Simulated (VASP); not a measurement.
# MgO2 (R-3m) in VASP: a series of runs

MgO2 is run at these levels: PBEsol; tasks: single point.

All numbers are computed with VASP 6.6.1; they aren't measurements. Logs are shortened: lines on timing, memory, paths and dates and some standing lists are left out, and cuts for length are marked.

## Step 1: The cell of the first run

The structure is trigonal, space group R-3m (No. 166). The conventional cell has a = 3.370 Å, b = 3.370 Å, c = 10.744 Å, α = 90.00°, β = 90.00°, γ = 120.00°. Mg (site symmetry -3m) has 6 O at 2.20 Å within 2.9 Å. Within 2.0 Å of O (site symmetry 3m) lie 1 O at 1.53 Å.

## Step 2: Single point, PBEsol (strain +0.050 along x and y, +0.025 along z)

File INCAR:

```
SYSTEM = MgO2
PREC = Accurate
ENCUT = 840
EDIFF = 1E-6
ISMEAR = 0
SIGMA = 0.05
LREAL = .FALSE.
LASPH = .TRUE.
NELM = 120
ALGO = Normal
ISIF = 2
LWAVE = .FALSE.
LCHARG = .FALSE.
GGA = PS
NBANDS = 18
GGA_COMPAT = .FALSE.
```

File KPOINTS:

```
regular mesh
0
G
  12 12 12
  0 0 0
```

File POSCAR:

```
MgO2
1.0
    1.6849990668      0.9728346648      3.5813283468
   -1.6849990668      0.9728346648      3.5813283468
    0.0000000000     -1.9456693296      3.5813283468
Mg O
1 2
Direct
    0.0000000000      0.0000000000      0.0000000000
    0.4287860000      0.4287860000      0.4287860000
    0.5712140000      0.5712140000      0.5712140000
```

Potentials or basis: VASP PAW PBE potentials, release 64 (Mg_sv, O).

The run is started by

```bash
cat potpaw_PBE.64/Mg_sv/POTCAR potpaw_PBE.64/O/POTCAR > POTCAR
mpirun -np 1 vasp_std > vasp.out
```

OUTCAR:

```text
SYSTEM = MgO2
   PREC = Accurate
   ENCUT = 840
   EDIFF = 1E-6
   ISMEAR = 0
   LREAL = .FALSE.
   LASPH = .TRUE.
   NELM = 120
   ISIF = 2
   GGA = PS

 ion  position               nearest neighbor table
   1  0.000  0.000  0.000-
   2  0.429  0.429  0.429-   3 1.53
   3  0.571  0.571  0.571-   2 1.53

  LATTYP: Found a trigonal (rhomboedric) cell.
 ALAT       =     4.0757259314
 COS(alpha) =     0.6581627548

  Lattice vectors:

 A1 = (   1.6849990668,   0.9728346648,   3.5813283468)
 A2 = (  -1.6849990668,   0.9728346648,   3.5813283468)
 A3 = (   0.0000000000,  -1.9456693296,   3.5813283468)

Analysis of symmetry for initial positions (statically):
=====================================================================
 Subroutine PRICEL returns:
 Original cell was already a primitive cell.

 Routine SETGRP: Setting up the symmetry group for a
 trigonal (rhombohedral) supercell.

 Subroutine GETGRP returns: Found 12 space group operations
 (whereof 12 operations were pure point group operations)
 out of a pool of 12 trial point group operations.

The static configuration has the point symmetry D_3d.

Analysis of symmetry for dynamics (positions and initial velocities):
=====================================================================
 Subroutine PRICEL returns:
 Original cell was already a primitive cell.

 Routine SETGRP: Setting up the symmetry group for a
 trigonal (rhombohedral) supercell.

 Subroutine GETGRP returns: Found 12 space group operations
 (whereof 12 operations were pure point group operations)
 out of a pool of 12 trial point group operations.

The dynamic configuration has the point symmetry D_3d.

 Subroutine INISYM returns: Found 12 space group operations
 (whereof 12 operations are pure point group operations),
 and found     1 'primitive' translations

----------------------------------------------------------------------------------------

                                     Primitive cell

  volume of cell :      35.2236

  direct lattice vectors                    reciprocal lattice vectors
     1.684999067  0.972834665  3.581328347     0.296736069  0.171320650  0.093075334
    -1.684999067  0.972834665  3.581328347    -0.296736069  0.171320650  0.093075334
     0.000000000 -1.945669330  3.581328347     0.000000000 -0.342641299  0.093075334

  length of vectors
     4.075725931  4.075725931  4.075725931     0.355057851  0.355057851  0.355057851

[... 81 lines left out ...]
   NELM   =    120;   NELMIN=  2; NELMDL= -5     # of ELM steps
   EDIFF  = 0.1E-05   stopping-criterion for ELM
   LREAL  =      F    real-space projection
   EDIFFG = 0.1E-04   stopping-criterion for IOM
   NSW    =      0    number of steps for IOM
   IBRION =     -1    ionic relax: 0-MD 1-quasi-New 2-CG
   NFREE  =      0    steps in history (QN), initial steepest desc. (CG)
   ISIF   =      2    stress and relaxation
   ISYM   =      2    0-nonsym 1-usesym 2-fastsym
   POTIM  = 0.5000    time-step for ionic-motion
   TEBEG  =    0.0;   TEEND  =   0.0 temperature during run
   PSTRESS=    0.0 pullay stress
   NELECT =      22.0000    total number of electrons
   NUPDOWN=      -1.0000    fix difference up-down
   EMIN   =  10.00;   EMAX   =-10.00  energy-range for DOS
   EFERMI =   0.00;   METHOD = LEGACY
   ISMEAR =     0;   SIGMA  =   0.05  broadening in eV -4-tet -1-fermi 0-gaus
   EFERMI_NEDOS =   21; number of points for ismear=-14 and -15
   IALGO  =     38    algorithm
   IMIX   =      4    mixing-type and parameters
     AMIX     =   0.40;   BMIX     =  1.00
     AMIX_MAG =   1.60;   BMIX_MAG =  1.00
  volume/ion in A,a.u.               =      11.74        79.23
  Fermi-wavevector in a.u.,A,eV,Ry     =   1.399387  2.644457 26.644054  1.958283
  Thomas-Fermi vector in A             =   2.522451
   LORBIT       =      0    0 simple, 1 ext, 2 COOP (PROOUT), +10 PAW based schemes
   GGA     = PS    functional components
   LHFCALC =     F    Hartree Fock is set to
   AEXX    =    0.0000 exact exchange contribution
   IVDW    =     0    specifies the selected vdW correction
   LEPSILON=     F    determine dielectric tensor
   LRPA    =     F    only Hartree local field effects (RPA)
 non-spin polarized calculation
 Gauss-broadening in eV      SIGMA  =   0.05
  energy-cutoff  :      840.00
  volume of cell :       35.22
 maximum number of plane-waves:      1962
   NGX = 19   NGY = 19   NGZ = 19

 number of electron      21.9999999 magnetization

 Free energy of the ion-electron system (eV)
  ---------------------------------------------------
  ext. energy  EPLUGINS =         0.00000000
  ---------------------------------------------------
  free energy    TOTEN  =       -16.93804184 eV

  energy without entropy =      -16.93804184  energy(sigma->0) =      -16.93804184

 E-fermi :   2.0213     XC(G=0): -10.0111

 val. band max:        1.5684103627   @ k =   0.5000   0.5000   0.5000
 cond. band min:       3.4053647374   @ k =   0.5000   0.5000   0.5000
 fundamental gap:      1.8369543747
 Fermi energy:         2.0212963001

 k-point     1 :       0.0000    0.0000    0.0000
  band No.  band energies     occupation
      1     -71.9685      2.00000
      2     -38.9391      2.00000
      3     -38.9036      2.00000
      4     -38.9036      2.00000
      5     -18.9086      2.00000
      6     -12.8026      2.00000
[... 481 lines left out ...]
      5     -18.4942      2.00000
      6     -13.1005      2.00000
[... 10 lines left out ...]
     17      15.2376      0.00000
     18      17.3758      0.00000

 [... further k-points ...]

------------------------ aborting loop because EDIFF is reached ----------------------------------------

  FORCE on cell =-STRESS in cart. coord.  units (eV):
  Direction    XX          YY          ZZ          XY          YZ          ZX
  --------------------------------------------------------------------------------------
  -------------------------------------------------------------------------------------
  Total       -3.1188749     -3.1188749     -3.6080058      0.0000000      0.0000000     -0.0000000
  in kB     -141.8647345   -141.8647345   -164.1132789      0.0000000      0.0000000     -0.0000000
  external PRESSURE =    -149.2809160 kB  Pullay stress =       0.0000000 kB

 VOLUME and BASIS-vectors are now :
 -----------------------------------------------------------------------------
  energy-cutoff  :      840.00
  volume of cell :       35.22
      direct lattice vectors                 reciprocal lattice vectors
     1.684999067  0.972834665  3.581328347     0.296736069  0.171320650  0.093075334
    -1.684999067  0.972834665  3.581328347    -0.296736069  0.171320650  0.093075334
     0.000000000 -1.945669330  3.581328347     0.000000000 -0.342641299  0.093075334

 POSITION                                       TOTAL-FORCE (eV/Angst)
 -----------------------------------------------------------------------------------
      0.00000      0.00000      0.00000        -0.000000     -0.000000      0.000000
      0.00000      0.00000      4.60687         0.000000     -0.000000      0.309440
      0.00000      0.00000      6.13711         0.000000      0.000000     -0.309440
 -----------------------------------------------------------------------------------
    total drift:                                0.000000     -0.000000      0.000000

  FREE ENERGIE OF THE ION-ELECTRON SYSTEM (eV)
  ---------------------------------------------------
  free  energy   TOTEN  =       -16.9380418375 eV

  energy  without entropy=      -16.9380418375  energy(sigma->0) =      -16.93804184
```

It took 5.1 min on 1 thread of Intel Xeon Platinum 8488C (Sapphire Rapids), shared host; peak memory 0.38 GiB.

What came out:

```yaml
Free_energy: -16.9380 eV
Pressure: -14.9 GPa
Largest_force: 0.309 eV/Å
Band_gap_on_the_k_mesh: 1.84 eV
```

Forces in eV/Å, atoms in the order of the input:
```
Mg   0.000  0.000  0.000
O    0.000  0.000  0.309
O    0.000  0.000 -0.309
```

Caveat: the cell differs from its parent crystal (strain +0.050 along x and y, +0.025 along z); the cell stands under tension; the PAW data sets were made with another functional, which shifts forces and pressure a little. A k mesh can miss the band edges.

## Step 3: Single point, PBEsol (strain +0.050 along x and y, +0.050 along z)

File INCAR:

```
SYSTEM = MgO2
  ALGO = Normal
  EDIFF = 1E-6
  ENCUT = 840
  GGA = PS
  GGA_COMPAT = .False.
  ISIF = 2
  ISMEAR = 0
  LASPH = .True.
  LCHARG = .False.
  LREAL = .False.
  LWAVE = .False.
  NBANDS = 18
  NELM = 120
  PREC = Accurate
  SIGMA = 0.05
```

File KPOINTS:

```
k-points
0
Gamma
  12 12 12
  0 0 0
```

File POSCAR:

```
MgO2
1.0
    1.6849990668      0.9728346648      3.6686778186
   -1.6849990668      0.9728346648      3.6686778186
    0.0000000000     -1.9456693296      3.6686778186
Mg O
1 2
Direct
    0.0000000000      0.0000000000      0.0000000000
    0.4287860000      0.4287860000      0.4287860000
    0.5712140000      0.5712140000      0.5712140000
```

Potentials or basis: VASP PAW PBE potentials, release 64 (Mg_sv, O).

The run is started by

```bash
cat potpaw_PBE.64/Mg_sv/POTCAR potpaw_PBE.64/O/POTCAR > POTCAR
mpirun -np 1 vasp_std > vasp.out
```

It took 4.5 min on 1 thread of Intel Xeon Platinum 8259CL at 2.50GHz (Skylake/Cascade Lake), shared host; peak memory 0.39 GiB.

It converged, with:

| Quantity | Value |
| --- | --- |
| Free energy | -16.8290 eV |
| Pressure | -17.4 GPa |
| Largest force | 0.766 eV/Å |
| Band gap on the k mesh | 1.43 eV |

Forces in eV/Å, atoms in the order of the input:
```
Mg   0.000  0.000  0.000
O    0.000  0.000  0.766
O    0.000  0.000 -0.766
```

Stress tensor (GPa, compression positive):
```
-13.88   0.00   0.00
  0.00 -13.88   0.00
  0.00   0.00 -24.53
```

Levels at points of the mesh, in eV from the valence-band top:
| k point | band 7 | band 8 | band 9 | band 10 | band 11 | band 12 | band 13 | band 14 | band 15 | band 16 |
| --- | --- | --- | --- | --- | --- | --- | --- | --- | --- | --- |
| (0.00, 0.00, 0.00) | -6.73 | -2.78 | -2.78 | -0.63 | -0.63 | 3.93 | 4.03 | 10.87 | 12.72 | 14.14 |
| (0.50, 0.00, 0.00) | -5.87 | -5.14 | -3.03 | -1.06 | -0.94 | 3.40 | 7.99 | 8.91 | 11.64 | 12.62 |
| (0.50, 0.50, 0.00) | -5.34 | -4.51 | -3.65 | -1.89 | -0.08 | 2.73 | 7.44 | 10.06 | 10.91 | 11.41 |
| (0.50, 0.50, 0.50) | -4.50 | -3.20 | -3.20 | 0.00 | 0.00 | 1.43 | 4.85 | 7.97 | 13.15 | 13.15 |

Caveat: the cell differs from its parent crystal (strain +0.050 along x and y, +0.050 along z); the stress differs along the axes, from -25 to -14 GPa; the PAW data sets were made with another functional, which shifts forces and pressure a little. A k mesh can miss the band edges.
